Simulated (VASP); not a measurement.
# Ge (Fd-3m) in VASP: further runs

Ge is run at these levels: revPBE+D4, PBEsol; tasks: density of states, elastic constants.

Program: VASP 6.6.1. These are calculated values, not measurements. Logs are shortened: lines on timing, memory, paths and dates and some standing lists are left out, and cuts for length are marked.

### Step 1. The cell of the first run

The structure is cubic, space group Fd-3m (No. 227). Conventional cell: a = 5.658 Å, b = 5.658 Å, c = 5.658 Å, α = 90.00°, β = 90.00°, γ = 90.00°. Ge (site symmetry -43m) has 4 Ge at 2.45 Å within 3.2 Å.

### Step 2. Density of states, revPBE+D4, non-collinear spin, typed start

The input, POSCAR:

```
Ge
1.0
    0.0000000000      2.8289100000      2.8289100000
    2.8289100000      0.0000000000      2.8289100000
    2.8289100000      2.8289100000      0.0000000000
Ge
2
Direct
    0.7500000000      0.7500000000      0.7500000000
    0.5000000000      0.5000000000      0.5000000000
```

The input, INCAR.step1:

```
ALGO = Normal
EDIFF = 1E-6
ENCUT = 520
GGA = RE
ISIF = 2
ISMEAR = -1
IVDW = 13
LASPH = True
LCHARG = True
LNONCOLLINEAR = True
LREAL = False
LWAVE = False
MAGMOM = 0.289 0.289 0.289 -0.289 -0.289 -0.289
NBANDS = 40
NELM = 150
PREC = Accurate
SIGMA = 0.1
```

The input, KPOINTS.step1:

```
k-points
0
Gamma
  6 6 6
```

The input, INCAR.step2:

```
ALGO = Normal
EDIFF = 1E-6
ENCUT = 520
GGA = RE
ICHARG = 11
ISIF = 2
ISMEAR = -5
IVDW = 13
LASPH = True
LCHARG = False
LNONCOLLINEAR = True
LORBIT = 10
LREAL = False
LWAVE = False
MAGMOM = 0.289 0.289 0.289 -0.289 -0.289 -0.289
NEDOS = 1001
NELM = 150
PREC = Accurate
SIGMA = 0.1
```

The input, KPOINTS.step2:

```
k-points
0
Gamma
  9 9 9
```

Potentials or basis: VASP PAW PBE potentials, release 64 (Ge_d).

On the command line:

```bash
> cat potpaw_PBE.64/Ge_d/POTCAR > POTCAR
> cp INCAR.step1 INCAR
> cp KPOINTS.step1 KPOINTS
> mpirun -np 1 vasp_ncl > vasp.out
> cp INCAR.step2 INCAR
> cp KPOINTS.step2 KPOINTS
> mpirun -np 1 vasp_ncl > vasp.out
```

OUTCAR:

```text
EDIFF = 1E-6
   ENCUT = 520
   GGA = RE
   ICHARG = 11
   ISIF = 2
   ISMEAR = -5
   IVDW = 13
   LASPH = True
   LNONCOLLINEAR = True
   LORBIT = 10
   LREAL = False
   NELM = 150
   PREC = Accurate

 ion  position               nearest neighbor table
   1  0.750  0.750  0.750-   2 2.45   2 2.45   2 2.45   2 2.45
   2  0.500  0.500  0.500-   1 2.45   1 2.45   1 2.45   1 2.45

  LATTYP: Found a face centered cubic cell.
 ALAT       =     5.6578200000

  Lattice vectors:

 A1 = (   0.0000000000,   2.8289100000,   2.8289100000)
 A2 = (   2.8289100000,   0.0000000000,   2.8289100000)
 A3 = (   2.8289100000,   2.8289100000,   0.0000000000)

Analysis of symmetry for initial positions (statically):
=====================================================================
 Subroutine PRICEL returns:
 Original cell was already a primitive cell.

 Routine SETGRP: Setting up the symmetry group for a
 face centered cubic supercell.

 Subroutine GETGRP returns: Found 48 space group operations
 (whereof 24 operations were pure point group operations)
 out of a pool of 48 trial point group operations.

The static configuration has the point symmetry T_d .
 The point group associated with its full space group is O_h .

Analysis of symmetry for dynamics (positions and initial velocities):
=====================================================================
 Subroutine PRICEL returns:
 Original cell was already a primitive cell.

 Routine SETGRP: Setting up the symmetry group for a
 face centered cubic supercell.

 Subroutine GETGRP returns: Found 48 space group operations
 (whereof 24 operations were pure point group operations)
 out of a pool of 48 trial point group operations.

The dynamic configuration has the point symmetry T_d .
 The point group associated with its full space group is O_h .

Analysis of structural, dynamic, and magnetic symmetry:
=====================================================================
 Subroutine PRICEL returns:
 Original cell was already a primitive cell.

 Routine SETGRP: Setting up the symmetry group for a
 face centered cubic supercell.

 Subroutine GETGRP returns: Found  6 space group operations
 (whereof  3 operations were pure point group operations)
 out of a pool of 48 trial point group operations.

The overall configuration has the point symmetry C_3 .
 The point group associated with its full space group is D_3 .

 Subroutine INISYM returns: Found  6 space group operations
 (whereof  3 operations are pure point group operations),
[... 125 lines left out ...]
   AEXX    =    0.0000 exact exchange contribution
   IVDW    =    13    specifies the selected vdW correction
   LEPSILON=     F    determine dielectric tensor
   LRPA    =     F    only Hartree local field effects (RPA)
 Fermi weights with tetrahedron method with Bloechl corrections
  energy-cutoff  :      520.00
  volume of cell :       45.28
 maximum number of plane-waves:      2486
 NGX is ok and might be reduce to    30

 number of electron      28.0000022 magnetization      -0.0000000     -0.0000000     -0.0000000

 Free energy of the ion-electron system (eV)
  ---------------------------------------------------
  ext. energy  EPLUGINS =         0.00000000
  ---------------------------------------------------
  free energy    TOTEN  =        -8.41820498 eV

  energy without entropy =       -8.41820498  energy(sigma->0) =       -8.41820498

 E-fermi :   5.0829     XC(G=0):  -9.7911

 val. band max:        5.0731597770   @ k =   0.0000   0.0000   0.0000
 cond. band min:       5.1994092780   @ k =   0.0000   0.0000   0.0000
 fundamental gap:      0.1262495010
 Fermi energy:         5.0829162208

 k-point     1 :       0.0000    0.0000    0.0000
  band No.  band energies     occupation
      1     -19.7523      1.00000
      2     -19.7523      1.00000
      3     -19.7523      1.00000
      4     -19.7523      1.00000
      5     -19.7523      1.00000
      6     -19.7523      1.00000
[... 925 lines left out ...]
     35      12.7785      0.00000
     36      12.7785      0.00000

 [... further k-points ...]

------------------------ aborting loop because EDIFF is reached ----------------------------------------

  DFT-D4 for vdW energy calculation

  Edisp (eV):   -1.08039

  FORCE on cell =-STRESS in cart. coord.  units (eV):
  Direction    XX          YY          ZZ          XY          YZ          ZX
  --------------------------------------------------------------------------------------
  -------------------------------------------------------------------------------------
  Total       0.02048     0.02048     0.02048     0.00003     0.00003     0.00003
  in kB       0.72456     0.72456     0.72456     0.00093     0.00093     0.00093
  external pressure =        0.72 kB  Pullay stress =        0.00 kB

 VOLUME and BASIS-vectors are now :
 -----------------------------------------------------------------------------
  energy-cutoff  :      520.00
  volume of cell :       45.28
      direct lattice vectors                 reciprocal lattice vectors
     0.000000000  2.828910000  2.828910000    -0.176746521  0.176746521  0.176746521
     2.828910000  0.000000000  2.828910000     0.176746521 -0.176746521  0.176746521
     2.828910000  2.828910000  0.000000000     0.176746521  0.176746521 -0.176746521

 POSITION                                       TOTAL-FORCE (eV/Angst)
 -----------------------------------------------------------------------------------
      4.24336      4.24336      4.24336        -0.000003     -0.000003     -0.000003
      2.82891      2.82891      2.82891         0.000003      0.000003      0.000003
 -----------------------------------------------------------------------------------
    total drift:                                0.000000      0.000000      0.000000

  FREE ENERGIE OF THE ION-ELECTRON SYSTEM (eV)
  ---------------------------------------------------
  free  energy   TOTEN  =        -9.4985986968 eV

  energy  without entropy=       -9.4985986968  energy(sigma->0) =       -9.49859870

 total charge

# of ion       s       p       d       tot
------------------------------------------
    1        1.129   1.271  10.024  12.424
    2        1.129   1.271  10.024  12.424
--------------------------------------------------
tot          2.258   2.543  20.048  24.848

 magnetization (x)

# of ion       s       p       d       tot
------------------------------------------
    1        0.000  -0.000   0.000  -0.000
    2       -0.000   0.000  -0.000   0.000
--------------------------------------------------
tot          0.000   0.000   0.000   0.000

 magnetization (y)

# of ion       s       p       d       tot
------------------------------------------
    1        0.000  -0.000   0.000  -0.000
    2       -0.000   0.000  -0.000   0.000
--------------------------------------------------
tot          0.000   0.000   0.000   0.000

 magnetization (z)

# of ion       s       p       d       tot
------------------------------------------
    1        0.000  -0.000   0.000  -0.000
    2       -0.000   0.000  -0.000   0.000
--------------------------------------------------
tot          0.000   0.000   0.000   0.000
```

Run time: 5.7 min. Hardware: 1 thread of Intel Xeon 6975P-C (Granite Rapids), shared host; peak memory 0.45 GiB.

Results:

```yaml
Net_moment: 0.00 μB per cell
Valence_electrons_inside_the_program's_atomic_spheres: Ge 12.42
Dispersion_energy_per_atom: -0.540 eV
```

Levels at points of the mesh, in eV from the valence-band top:
```tsv
k point	band 25	band 26	band 27	band 28	band 29	band 30	band 31	band 32
(0.00, 0.00, 0.00)	0.00	0.00	0.00	0.00	0.13	0.13	2.57	2.57
```

Moments on the atoms (μB; x, y, z):
```
Ge  0.00 0.00 0.00
Ge  0.00 0.00 0.00
```

Caveat: the PAW data sets were made with another functional, which shifts forces and pressure a little.

### Step 3. Elastic constants, PBEsol

The input, INCAR:

```
PREC = Accurate
ENCUT = 500
EDIFF = 1E-8
ISMEAR = -1
SIGMA = 0.05
LREAL = F
LASPH = T
NELM = 120
ALGO = Normal
ISIF = 3
LWAVE = F
LCHARG = T
GGA = PS
IBRION = 6
NFREE = 2
POTIM = 0.015
NSW = 1
GGA_COMPAT = F
```

The input, KPOINTS:

```
regular mesh
0
Gamma
  6 6 6
```

POSCAR is that of step 2.

Potentials or basis: VASP PAW PBE potentials, release 64 (Ge_d).

On the command line:

```bash
> cat potpaw_PBE.64/Ge_d/POTCAR > POTCAR
> mpirun -np 1 vasp_std > vasp.out
```

Wall time 9.9 min (1 thread of Intel Xeon Platinum 8375C at 2.90GHz (Ice Lake), shared host); peak memory 0.22 GiB.

The run converged. Its results:

| Property | Result |
| --- | --- |
| Elastic constants C11, C12, C44 | 110, 43, 47 GPa |
| Voigt bulk modulus | 65 GPa |
| Highest phonon frequency at Γ | 270 cm⁻¹ |

Phonon frequencies in cm⁻¹ (negative: imaginary):
| q point | frequencies |
| --- | --- |
| (0.000, 0.000, 0.000) | 0 0 0 270 270 270 |

Elastic tensor in Voigt notation (GPa, in the Cartesian axes of the cell as first typed):
```
110  43  43   0   0   0
 43 110  43   0   0   0
 43  43 110   0   0   0
  0   0   0  47   0   0
  0   0   0   0  47   0
  0   0   0   0   0  47
```

Clamped-ion elastic tensor (GPa):
```
110  43  43   0   0   0
 43 110  43   0   0   0
 43  43 110   0   0   0
  0   0   0  78   0   0
  0   0   0   0  78   0
  0   0   0   0   0  78
```

Pressure term: the cell is under a pressure of 0.57 GPa, the mean of the first three numbers on the first "in kB" line of OUTCAR. That line isn't among those quoted here. VASP's IBRION = 6 tables leave the pressure out of the nine constants of the upper-left block (C11, C12, …, C33). This is a convention, and it matters only for a stressed cell: the moduli and the test of stability need the slopes of stress against strain, which include it. So 0.57 GPa was added to those nine, and the others, such as C44, are unchanged. That makes C11 110 GPa in place of 109.

Caveat: the PAW data sets were made with another functional, which shifts forces and pressure a little.
